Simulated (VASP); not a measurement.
# Na3CdP2 (P1) in VASP: notebook

Runs on Na3CdP2. Level: PBE. Tasks: single point.

Program: VASP 6.6.1. These are calculated values, not measurements. Logs are shortened: lines on timing, memory, paths and dates and some standing lists are left out, and cuts for length are marked.

**1. The cell of the first run**

The typed cell holds 6 atoms: a = 4.174 Å, b = 4.362 Å, c = 7.134 Å, α = 71.52°, β = 86.74°, γ = 60.51°.

**2. Single point, PBE**

File INCAR:

```
  PREC = Accurate
  ENCUT = 400
  EDIFF = 1E-6
  ISMEAR = 0
  SIGMA = 0.1
  LREAL = F
  LASPH = T
  NELM = 120
  ALGO = Normal
  ISIF = 2
  LWAVE = F
  LCHARG = F
  GGA = PE
  NBANDS = 30
  GGA_COMPAT = F
```

File KPOINTS:

```
Automatic mesh
0
Gamma
  3 3 2
```

File POSCAR:

```
Na3CdP2
1.0
    2.0559140000      3.6305470000      0.1144750000
   -2.2451580000      3.7398070000      0.0134310000
   -2.0220960000      1.3999410000      6.6961310000
Cd Na P
1 3 2
Direct
    0.9751334958      0.0279177103     -0.0007734869
    0.3886287923      0.2209645989      0.2138582629
    0.2056000877      0.5671770559      0.6625511321
    0.7738207851      0.4474531087      0.3699127336
    0.1392389494      0.7707356287      0.3413957808
    0.8974172104      0.1816351597      0.7013425548
```

Potentials or basis: VASP PAW PBE potentials, release 64 (Cd, Na_pv, P).

Command:

```console
$ cat potpaw_PBE.64/Cd/POTCAR potpaw_PBE.64/Na_pv/POTCAR potpaw_PBE.64/P/POTCAR > POTCAR
$ mpirun -np 1 vasp_std > vasp.out
```

OUTCAR:

```text
PREC = Accurate
   ENCUT = 400
   EDIFF = 1E-6
   ISMEAR = 0
   LREAL = F
   LASPH = T
   NELM = 120
   ISIF = 2
   GGA = PE

 ion  position               nearest neighbor table
   1  0.975  0.028  0.999-   6 2.01   5 2.32   2 2.72   2 2.93   2 2.93   3 3.26
   2  0.389  0.221  0.214-   5 2.55   5 2.56   4 2.58   4 2.70   1 2.72   5 2.76   4 2.77   1 2.93
                             1 2.93
   3  0.206  0.567  0.663-   5 2.16   6 2.44   6 2.50   6 2.52   1 3.26
   4  0.774  0.447  0.370-   6 2.24   5 2.29   5 2.50   2 2.58   5 2.64   2 2.70   2 2.77
   5  0.139  0.771  0.341-   3 2.16   4 2.29   1 2.32   4 2.50   2 2.55   2 2.56   4 2.64   2 2.76

   6  0.897  0.182  0.701-   1 2.01   4 2.24   3 2.44   3 2.50   3 2.52

  LATTYP: Found a triclinic cell.
 ALAT       =     4.3036458947
 B/A-ratio  =     1.0135599509
 C/A-ratio  =     1.6925905411
 COS(alpha) =     0.0062462816
 COS(beta)  =     0.3300840012
 COS(gamma) =     0.5360943603

  Lattice vectors:

 A1 = (  -4.3010720000,   0.1092600000,  -0.1010440000)
 A2 = (  -2.2451580000,   3.7398070000,   0.0134310000)
 A3 = (  -2.2789760000,  -1.2906810000,  -6.7971750000)

Analysis of symmetry for initial positions (statically):
=====================================================================
 Subroutine PRICEL returns:
 Original cell was already a primitive cell.

 Routine SETGRP: Setting up the symmetry group for a
 triclinic supercell.

 Subroutine GETGRP returns: Found  1 space group operations
 (whereof  1 operations were pure point group operations)
 out of a pool of  2 trial point group operations.

The static configuration has the point symmetry C_1 .

Analysis of symmetry for dynamics (positions and initial velocities):
=====================================================================
 Subroutine PRICEL returns:
 Original cell was already a primitive cell.

 Routine SETGRP: Setting up the symmetry group for a
 triclinic supercell.

 Subroutine GETGRP returns: Found  1 space group operations
 (whereof  1 operations were pure point group operations)
 out of a pool of  2 trial point group operations.

The dynamic configuration has the point symmetry C_1 .

 Subroutine INISYM returns: Found  1 space group operations
 (whereof  1 operations are pure point group operations),
 and found     1 'primitive' translations

----------------------------------------------------------------------------------------

                                     Primitive cell

  volume of cell :     106.4345

  direct lattice vectors                    reciprocal lattice vectors
     2.055914000  3.630547000  0.114475000     0.235106445  0.140994832  0.041519999
    -2.245158000  3.739807000  0.013431000    -0.226903513  0.131518915 -0.096016552
    -2.022096000  1.399941000  6.696131000    -0.003564188 -0.002674203  0.148822745

  length of vectors
     4.173818206  4.362003122  7.133503866     0.277269713  0.279287679  0.148889436

  position of ions in fractional coordinates (direct lattice)
     0.975133496  0.027917710  0.999226513
     0.388628792  0.220964599  0.213858263
     0.205600088  0.567177056  0.662551132
     0.773820785  0.447453109  0.369912734
     0.139238949  0.770735629  0.341395781
     0.897417210  0.181635160  0.701342555

  ion indices of the primitive-cell ions
   primitive index   ion index
                 1           1
                 2           2
                 3           3
                 4           4
                 5           5
                 6           6

----------------------------------------------------------------------------------------

 KPOINTS: Automatic mesh

Automatic generation of k-mesh.
 Grid dimensions read from file:
 generate k-points for:    3    3    2

 Generating k-lattice:

  Cartesian coordinates                     Fractional coordinates (reciprocal lattice)
     0.078368815  0.046998277  0.013840000     0.333333333 -0.000000000 -0.000000000
    -0.075634504  0.043839638 -0.032005517     0.000000000  0.333333333  0.000000000
    -0.001782094 -0.001337102  0.074411373    -0.000000000 -0.000000000  0.500000000

  Length of vectors
     0.092423238  0.093095893  0.074444718

  Shift w.r.t. Gamma in fractional coordinates (k-lattice)
     0.000000000  0.000000000  0.000000000

 Subroutine IBZKPT returns following result:
 ===========================================

 Found     10 irreducible k-points:

 Following reciprocal coordinates:
            Coordinates               Weight
  0.000000  0.000000  0.000000      1.000000
  0.333333 -0.000000 -0.000000      2.000000
 -0.000000  0.333333 -0.000000      2.000000
  0.333333  0.333333 -0.000000      2.000000
 -0.333333  0.333333 -0.000000      2.000000
  0.000000  0.000000  0.500000      1.000000
  0.333333 -0.000000  0.500000      2.000000
 -0.000000  0.333333  0.500000      2.000000
  0.333333  0.333333  0.500000      2.000000
 -0.333333  0.333333  0.500000      2.000000
   k-points           NKPTS =     10   k-points in BZ     NKDIM =     10   number of bands    NBANDS=     30
   number of dos      NEDOS =    301   number of ions     NIONS =      6
   total plane-waves  NPLWV =  37632
   dimension x,y,z NGX =    28 NGY =   28 NGZ =   48
   dimension x,y,z NGXF=    56 NGYF=   56 NGZF=   96
   ions per type =               1   3   2
   NGX,Y,Z   is equivalent  to a cutoff of  11.15, 10.67, 11.19 a.u.
   NGXF,Y,Z  is equivalent  to a cutoff of  22.31, 21.34, 22.37 a.u.
 SYSTEM =  unknown system
   PREC   = accura    normal or accurate (medium, high low for compatibility)
   ISTART =      0    job   : 0-new  1-cont  2-samecut
   ICHARG =      2    charge: 1-file 2-atom 10-const
   ISPIN  =      1    spin polarized calculation?
   LNONCOLLINEAR =      F non collinear calculations
   LSORBIT =      F    spin-orbit coupling
   LASPH  =      T    aspherical Exc in radial PAW
   ENCUT  =  400.0 eV  29.40 Ry    5.42 a.u.   6.81  7.11 11.63*2*pi/ulx,y,z
   NELM   =    120;   NELMIN=  2; NELMDL= -5     # of ELM steps
   EDIFF  = 0.1E-05   stopping-criterion for ELM
   LREAL  =      F    real-space projection
   EDIFFG = 0.1E-04   stopping-criterion for IOM
   NSW    =      0    number of steps for IOM
   IBRION =     -1    ionic relax: 0-MD 1-quasi-New 2-CG
   NFREE  =      0    steps in history (QN), initial steepest desc. (CG)
   ISIF   =      2    stress and relaxation
   ISYM   =      2    0-nonsym 1-usesym 2-fastsym
   POTIM  = 0.5000    time-step for ionic-motion
   TEBEG  =    0.0;   TEEND  =   0.0 temperature during run
   PSTRESS=    0.0 pullay stress
   NELECT =      43.0000    total number of electrons
   NUPDOWN=      -1.0000    fix difference up-down
   EMIN   =  10.00;   EMAX   =-10.00  energy-range for DOS
   EFERMI =   0.00;   METHOD = LEGACY
   ISMEAR =     0;   SIGMA  =   0.10  broadening in eV -4-tet -1-fermi 0-gaus
   EFERMI_NEDOS =   21; number of points for ismear=-14 and -15
   IALGO  =     38    algorithm
   IMIX   =      4    mixing-type and parameters
     AMIX     =   0.40;   BMIX     =  1.00
     AMIX_MAG =   1.60;   BMIX_MAG =  1.00
  volume/ion in A,a.u.               =      17.74       119.71
  Fermi-wavevector in a.u.,A,eV,Ry     =   1.210236  2.287015 19.928072  1.464672
  Thomas-Fermi vector in A             =   2.345789
   LORBIT       =      0    0 simple, 1 ext, 2 COOP (PROOUT), +10 PAW based schemes
   GGA     = PE    functional components
   LHFCALC =     F    Hartree Fock is set to
   AEXX    =    0.0000 exact exchange contribution
   IVDW    =     0    specifies the selected vdW correction
   LEPSILON=     F    determine dielectric tensor
   LRPA    =     F    only Hartree local field effects (RPA)
 non-spin polarized calculation
 Gauss-broadening in eV      SIGMA  =   0.10
  energy-cutoff  :      400.00
  volume of cell :      106.43
 maximum number of plane-waves:      1940
   NGX = 13   NGY = 15   NGZ = 23

 number of electron      42.9999981 magnetization

 Free energy of the ion-electron system (eV)
  ---------------------------------------------------
  ext. energy  EPLUGINS =         0.00000000
  ---------------------------------------------------
  free energy    TOTEN  =       -10.23276640 eV

  energy without entropy =      -10.22500652  energy(sigma->0) =      -10.22888646

 E-fermi :   3.2817     XC(G=0):  -9.5549

 val. band max:        3.2001527785   @ k =  -0.0000   0.3333   0.5000
 cond. band min:       3.3114600260   @ k =   0.0000   0.0000   0.0000
 fundamental gap:      0.1113072475
 Fermi energy:         3.2816966645

 k-point     1 :       0.0000    0.0000    0.0000
  band No.  band energies     occupation
      1     -20.4856      2.00000
      2     -20.4354      2.00000
      3     -20.4206      2.00000
      4     -19.8220      2.00000
      5     -19.7840      2.00000
      6     -19.7116      2.00000
[... 22 lines left out ...]
     29      10.2847      0.00000
     30      10.8179      0.00000

 k-point     2 :       0.3333   -0.0000   -0.0000
  band No.  band energies     occupation
      1     -20.5046      2.00000
      2     -20.4453      2.00000
      3     -20.4254      2.00000
      4     -19.8165      2.00000
      5     -19.8013      2.00000
      6     -19.7056      2.00000
[... 22 lines left out ...]
     29      11.2199      0.00000
     30      11.5302      0.00000

 k-point     3 :      -0.0000    0.3333   -0.0000
  band No.  band energies     occupation
      1     -20.4930      2.00000
      2     -20.4436      2.00000
      3     -20.4336      2.00000
      4     -19.8158      2.00000
      5     -19.7840      2.00000
      6     -19.7213      2.00000
[... 220 lines left out ...]
     29      11.2651      0.00000
     30      11.4469      0.00000

 k-point    10 :      -0.3333    0.3333    0.5000
  band No.  band energies     occupation
      1     -20.5074      2.00000
      2     -20.4523      2.00000
      3     -20.4307      2.00000
      4     -19.8100      2.00000
      5     -19.7961      2.00000
      6     -19.7164      2.00000
[... 22 lines left out ...]
     29      11.6585      0.00000
     30      12.2376      0.00000

------------------------ aborting loop because EDIFF is reached ----------------------------------------

  FORCE on cell =-STRESS in cart. coord.  units (eV):
  Direction    XX          YY          ZZ          XY          YZ          ZX
  --------------------------------------------------------------------------------------
  -------------------------------------------------------------------------------------
  Total       17.9265224     16.3442782     38.8110901      1.2118988      0.5505612     -0.6011007
  in kB      269.8511292    246.0333262    584.2302416     18.2429276      8.2876961     -9.0484751
  external PRESSURE =     366.7048990 kB  Pullay stress =       0.0000000 kB

 VOLUME and BASIS-vectors are now :
 -----------------------------------------------------------------------------
  energy-cutoff  :      400.00
  volume of cell :      106.43
      direct lattice vectors                 reciprocal lattice vectors
     2.055914000  3.630547000  0.114475000     0.235106445  0.140994832  0.041519999
    -2.245158000  3.739807000  0.013431000    -0.226903513  0.131518915 -0.096016552
    -2.022096000  1.399941000  6.696131000    -0.003564188 -0.002674203  0.148822745

 POSITION                                       TOTAL-FORCE (eV/Angst)
 -----------------------------------------------------------------------------------
     -0.07842      5.04353      6.80296         0.224690      0.554075      5.800183
     -0.12956      2.53669      1.47948         0.317007      0.090414     -0.266907
     -2.19045      3.79511      4.46768        -0.012040     -0.297926      3.619575
     -0.16169      5.00064      2.57158         1.332522      0.500781     -1.994310
     -2.13450      3.86585      2.31232        -2.157508     -0.449451     -3.159673
      0.01903      4.91923      4.80145         0.295329     -0.397892     -3.998869
 -----------------------------------------------------------------------------------
    total drift:                                0.000410     -0.000217      0.000958

  FREE ENERGIE OF THE ION-ELECTRON SYSTEM (eV)
  ---------------------------------------------------
  free  energy   TOTEN  =       -10.2327664028 eV

  energy  without entropy=      -10.2250065190  energy(sigma->0) =      -10.22888646
```

Wall time 34 s (1 thread of Intel Xeon 8259CL, shared host); peak memory 0.19 GiB.

Results:

```
Free energy            : -10.2328 eV
Pressure               : 36.7 GPa
Largest force          : 5.831 eV/Å
Band gap on the k mesh : zero (an odd number of electrons rules out a gap without spin polarisation)
```

Forces in eV/Å, atoms in the order of the input:
```
Cd   0.225  0.554  5.800
Na   0.317  0.090 -0.267
Na  -0.012 -0.298  3.620
Na   1.333  0.501 -1.994
P   -2.158 -0.449 -3.160
P    0.295 -0.398 -3.999
```

Stress tensor (GPa, compression positive):
```
26.99  1.82 -0.90
 1.82 24.60  0.83
-0.90  0.83 58.42
```

Levels at points of the mesh, in eV from the Fermi level:
| k point | band 17 | band 18 | band 19 | band 20 | band 21 | band 22 | band 23 | band 24 | band 25 | band 26 |
| --- | --- | --- | --- | --- | --- | --- | --- | --- | --- | --- |
| (0.00, 0.00, 0.00) | -4.57 | -0.75 | -0.52 | -0.35 | -0.16 | 0.03 | 2.85 | 5.18 | 5.26 | 5.88 |
| (0.00, 0.00, 0.50) | -3.26 | -2.44 | -1.07 | -0.74 | 0.35 | 0.45 | 4.24 | 4.81 | 5.13 | 5.53 |

Caveat: the k points lie up to 0.58 Å⁻¹ apart, too coarse for converged energies and pressures of a metal; forces of over 1 eV/Å act on the atoms, so gaps and moduli don't describe the material at rest.

[end of part 1 of 2]

The gap in the log of VASP goes by the Fermi energy; the results here count the filled bands.